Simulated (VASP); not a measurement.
Set up this calculation in VASP 6.6.1, as the native input.

```yaml
Task: single point
Functional: HF
Potentials_or_basis: VASP PAW PBE potentials, release 64 (Pb_d)
Cutoff: 520 eV
k_mesh: 4 × 4 × 4
Occupations: fermi-dirac, width 0.05 eV
Spin: no spin polarisation
Dipole_correction: no
Grid_for_exact_exchange_PRECFOCK: Normal
Further_INCAR_settings: ALGO = Normal; EDIFF = 1e-07; NBANDS = 21
Share_of_exact_exchange: 1
```

The system is Pb.

```
Pb
1.0
     0.00000    3.43900    3.43900
     3.43900    0.00000    3.43900
     3.43900    3.43900    0.00000
Pb
2
Direct
  0.25000 0.25000 0.25000
  0.00000 0.00000 0.00000
```

This isn't the form of Pb at room conditions, which is fcc.

One way to write it, as run:

POSCAR

```
Pb
1.0
    0.0000000000      3.4390000555      3.4390000555
    3.4390000555      0.0000000000      3.4390000555
    3.4390000555      3.4390000555      0.0000000000
Pb
2
Direct
    0.2500000000      0.2500000000      0.2500000000
    0.0000000000      0.0000000000      0.0000000000
```

INCAR.step1

```
ALGO = Normal
EDIFF = 1E-5
ENCUT = 520
GGA = PE
ISIF = 2
ISMEAR = -1
LASPH = True
LCHARG = False
LREAL = False
LWAVE = True
NBANDS = 21
NELM = 80
PREC = Accurate
SIGMA = 0.05
```

INCAR.step2

```
AEXX = 1.0
AGGAC = 0.0
ALDAC = 0.0
ALGO = Normal
EDIFF = 1E-7
ENCUT = 520
GGA = PE
ISIF = 2
ISMEAR = -1
ISTART = 1
LASPH = True
LCHARG = False
LHFCALC = True
LREAL = False
LWAVE = False
NBANDS = 21
NELM = 80
PREC = Accurate
PRECFOCK = Normal
SIGMA = 0.05
```

KPOINTS

```
k-points
0
Gamma
  4 4 4
```

Potentials or basis: VASP PAW PBE potentials, release 64 (Pb_d).

The run is started by

```sh
$ cat potpaw_PBE.64/Pb_d/POTCAR > POTCAR
$ cp INCAR.step1 INCAR
$ mpirun -np 1 vasp_std > vasp.out
$ cp INCAR.step2 INCAR
$ mpirun -np 1 vasp_std > vasp.out
```

It gave:

- Pressure: 1.3 GPa
- Band gap on the k mesh: zero (bands 14 and 15 overlap by 0.91 eV)

Caveat: the k points lie up to 0.40 Å⁻¹ apart, too coarse for converged energies and pressures of a metal; the PAW data sets were made with another functional, which shifts forces and pressure a little; spin-orbit coupling is left out, which moves the levels of the heavy elements.

Wall time 41 min on 1 thread of Intel(R) Xeon(R) Platinum 8488C (Sapphire Rapids), with other jobs on the host, peak memory 0.22 GiB.
